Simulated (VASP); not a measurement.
# MoF (P2/m) in VASP: single point with PBE

Aim: the single point of MoF with PBE.

Everything below comes from runs of VASP 6.6.1. Logs are shortened: lines on timing, memory, paths and dates and some standing lists are left out, and cuts for length are marked.

### Step 1. The cell of the first run

Symmetry: P2/m, No. 10, monoclinic system. The conventional cell has a = 2.552 Å, b = 4.092 Å, c = 5.187 Å, α = 90.00°, β = 95.24°, γ = 90.00°. Within 2.7 Å of Mo (site symmetry m) lie 2 F at 2.05 Å and 3 Mo at 2.44 to 2.55 Å. F (site symmetry m) has 2 Mo at 2.05 Å and 5 F at 2.55 to 2.82 Å within 2.9 Å.

### Step 2. Single point, PBE, collinear spin

Input file INCAR:

```
SYSTEM = MoF
ALGO = Normal ; EDIFF = 1E-7
ENCUT = 520 ; GGA = PE
ISIF = 2 ; ISMEAR = 0
ISPIN = 2 ; LASPH = .True.
LCHARG = .True. ; LELF = .True.
LMAXMIX = 4 ; LORBIT = 11
LREAL = .False. ; LVHAR = .True.
LWAVE = .False. ; MAGMOM = 1 1 0 0
NBANDS = 33 ; NELM = 150
PREC = Accurate ; SIGMA = 0.1
```

Input file KPOINTS:

```
k-points
0
Gamma
  6 4 4
  0 0 0
```

Input file POSCAR:

```
MoF
1.0
    2.5522037016      0.0000000000      0.0000000000
    0.0000000000      4.0921959047      0.0000000000
   -0.4735037276      0.0000000000      5.1649300681
Mo F
2 2
Direct
    0.8443762518      0.5000000000      0.2706187109
    0.1556237482      0.5000000000      0.7293812891
    0.1781974490      0.0000000000      0.7637478435
    0.8218025510      0.0000000000      0.2362521565
```

Potentials or basis: VASP PAW PBE potentials, release 64 (Mo_sv, F).

On the command line:

```
$ cat potpaw_PBE.64/Mo_sv/POTCAR potpaw_PBE.64/F/POTCAR > POTCAR
$ mpirun -np 1 vasp_std > vasp.out
```

OUTCAR:

```text
SYSTEM = MoF
   EDIFF = 1E-7
   ENCUT = 520
   GGA = PE
   ISIF = 2
   ISMEAR = 0
   ISPIN = 2
   LASPH = .True.
   LORBIT = 11
   LREAL = .False.
   NELM = 150
   PREC = Accurate

 ion  position               nearest neighbor table
   1  0.844  0.500  0.271-   4 2.05   4 2.05   2 2.44   2 2.99   2 3.08   2 3.17
   2  0.156  0.500  0.729-   3 2.05   3 2.05   1 2.44   1 2.99   1 3.08   1 3.17
   3  0.178  0.000  0.764-   2 2.05   2 2.05
   4  0.822  0.000  0.236-   1 2.05   1 2.05

  LATTYP: Found a simple monoclinic cell.
 ALAT       =     2.5522037016
 B/A-ratio  =     1.6033970573
 C/A-ratio  =     2.0322003606
 COS(beta)  =    -0.0912938546

  Lattice vectors:

 A1 = (   2.5522037016,   0.0000000000,   0.0000000000)
 A2 = (   0.0000000000,   4.0921959047,   0.0000000000)
 A3 = (  -0.4735037276,   0.0000000000,   5.1649300681)

Analysis of symmetry for initial positions (statically):
=====================================================================
 Subroutine PRICEL returns:
 Original cell was already a primitive cell.

 Routine SETGRP: Setting up the symmetry group for a
 simple monoclinic supercell.

 Subroutine GETGRP returns: Found  4 space group operations
 (whereof  4 operations were pure point group operations)
 out of a pool of  4 trial point group operations.

The static configuration has the point symmetry C_2h.

Analysis of symmetry for dynamics (positions and initial velocities):
=====================================================================
 Subroutine PRICEL returns:
 Original cell was already a primitive cell.

 Routine SETGRP: Setting up the symmetry group for a
 simple monoclinic supercell.

 Subroutine GETGRP returns: Found  4 space group operations
 (whereof  4 operations were pure point group operations)
 out of a pool of  4 trial point group operations.

The dynamic configuration has the point symmetry C_2h.

Analysis of structural, dynamic, and magnetic symmetry:
=====================================================================
 Subroutine PRICEL returns:
 Original cell was already a primitive cell.

 Routine SETGRP: Setting up the symmetry group for a
 simple monoclinic supercell.

 Subroutine GETGRP returns: Found  4 space group operations
 (whereof  4 operations were pure point group operations)
 out of a pool of  4 trial point group operations.

The overall configuration has the point symmetry C_2h.

 Subroutine INISYM returns: Found  4 space group operations
 (whereof  4 operations are pure point group operations),
[... 128 lines left out ...]
   IVDW    =     0    specifies the selected vdW correction
   LEPSILON=     F    determine dielectric tensor
   LRPA    =     F    only Hartree local field effects (RPA)
 spin polarized calculation
 Gauss-broadening in eV      SIGMA  =   0.10
  energy-cutoff  :      520.00
  volume of cell :       53.94
 maximum number of plane-waves:      1486
   NGX =  9   NGY = 15   NGZ = 19

 number of electron      42.0000020 magnetization       0.0000149

 number of electron      42.0000020 magnetization      -0.0000234

 Free energy of the ion-electron system (eV)
  ---------------------------------------------------
  ext. energy  EPLUGINS =         0.00000000
  ---------------------------------------------------
  free energy    TOTEN  =       -29.44581998 eV

  energy without entropy =      -29.43881910  energy(sigma->0) =      -29.44231954

 E-fermi :   7.7728     XC(G=0): -11.6681

 val. band max:        7.7288606803   @ k =   0.1667   0.0000   0.2500
 cond. band min:       7.8255438691   @ k =   0.5000   0.2500   0.2500
 fundamental gap:      0.0966831887
 Fermi energy:         7.7727821087

 spin component 1

 k-point     1 :       0.0000    0.0000    0.0000
  band No.  band energies     occupation
      1     -53.5860      1.00000
      2     -53.3620      1.00000
      3     -28.1510      1.00000
      4     -27.9270      1.00000
      5     -27.7365      1.00000
      6     -26.7786      1.00000
[... 853 lines left out ...]
     32      22.3142      0.00000
     33      23.2304      0.00000

 [... further k-points ...]

 spin component 2

 k-point     1 :       0.0000    0.0000    0.0000
  band No.  band energies     occupation
      1     -53.5860      1.00000
      2     -53.3620      1.00000
      3     -28.1510      1.00000
      4     -27.9270      1.00000
      5     -27.7365      1.00000
      6     -26.7786      1.00000
[... 853 lines left out ...]
     32      22.3142      0.00000
     33      23.2304      0.00000

 [... further k-points ...]

------------------------ aborting loop because EDIFF is reached ----------------------------------------

  FORCE on cell =-STRESS in cart. coord.  units (eV):
  Direction    XX          YY          ZZ          XY          YZ          ZX
  --------------------------------------------------------------------------------------
  -------------------------------------------------------------------------------------
  Total        0.0424189      0.2826955      0.0362894      0.0000000      0.0000000      0.1383597
  in kB        1.2598935      8.3964019      1.0778382      0.0000000      0.0000000      4.1094513
  external PRESSURE =       3.5780446 kB  Pullay stress =       0.0000000 kB

 VOLUME and BASIS-vectors are now :
 -----------------------------------------------------------------------------
  energy-cutoff  :      520.00
  volume of cell :       53.94
      direct lattice vectors                 reciprocal lattice vectors
     2.552203702  0.000000000  0.000000000     0.391818255  0.000000000  0.035920603
     0.000000000  4.092195905  0.000000000     0.000000000  0.244367578  0.000000000
    -0.473503728  0.000000000  5.164930068     0.000000000  0.000000000  0.193613464

 POSITION                                       TOTAL-FORCE (eV/Angst)
 -----------------------------------------------------------------------------------
      2.02688      2.04610      1.39773        -0.029426      0.000000     -0.026923
      0.05182      2.04610      3.76720         0.029426     -0.000000      0.026923
      0.09316      0.00000      3.94470        -0.005660      0.000000      0.005891
      1.98554      0.00000      1.22023         0.005660      0.000000     -0.005891
 -----------------------------------------------------------------------------------
    total drift:                                0.000000      0.000000      0.000000

  FREE ENERGIE OF THE ION-ELECTRON SYSTEM (eV)
  ---------------------------------------------------
  free  energy   TOTEN  =       -29.4458199812 eV

  energy  without entropy=      -29.4388190960  energy(sigma->0) =      -29.44231954

 total charge

# of ion       s       p       d       tot
------------------------------------------
    1        2.344   6.122   4.042  12.508
    2        2.344   6.122   4.042  12.508
    3        1.735   4.361   0.000   6.097
    4        1.735   4.361   0.000   6.097
--------------------------------------------------
tot          8.159  20.966   8.083  37.208

 magnetization (x)

# of ion       s       p       d       tot
------------------------------------------
    1       -0.000   0.000  -0.000  -0.000
    2       -0.000   0.000  -0.000  -0.000
    3        0.000  -0.000   0.000  -0.000
    4        0.000  -0.000   0.000  -0.000
--------------------------------------------------
tot         -0.000  -0.000  -0.000  -0.000
```

stdout:

```text
POSCAR found type information on POSCAR MoF
 POSCAR found :  2 types and       4 ions
 scaLAPACK will be used
 LDA part: xc-table for (Slater+PW92), standard interpolation
 POSCAR, INCAR and KPOINTS ok, starting setup
 FFT: planning ... GRIDC
 FFT: planning ... GRID_SOFT
 FFT: planning ... GRID
 WAVECAR not read
 entering main loop
```

It took 58 s on 1 thread of Intel Xeon 6975P-C (Granite Rapids), shared host; peak memory 0.24 GiB.

Results:

* Free energy: -29.4458 eV
* Pressure: 0.4 GPa
* Largest force: 0.040 eV/Å
* Band gap on the k mesh: zero (filled and empty bands overlap)
* Net moment: 0.00 μB per cell
* Valence electrons inside the program's atomic spheres: Mo 12.51; F 6.10

Forces in eV/Å, atoms in the order of the input:
```
Mo  -0.029  0.000 -0.027
Mo   0.029  0.000  0.027
F   -0.006  0.000  0.006
F    0.006  0.000 -0.006
```

Stress tensor (GPa, compression positive):
```
0.13 0.00 0.41
0.00 0.84 0.00
0.41 0.00 0.11
```

Caveat: the k points lie up to 0.41 Å⁻¹ apart, too coarse for converged energies and pressures of a metal.

The gap in the log of VASP goes by the Fermi energy; the results here count the filled bands.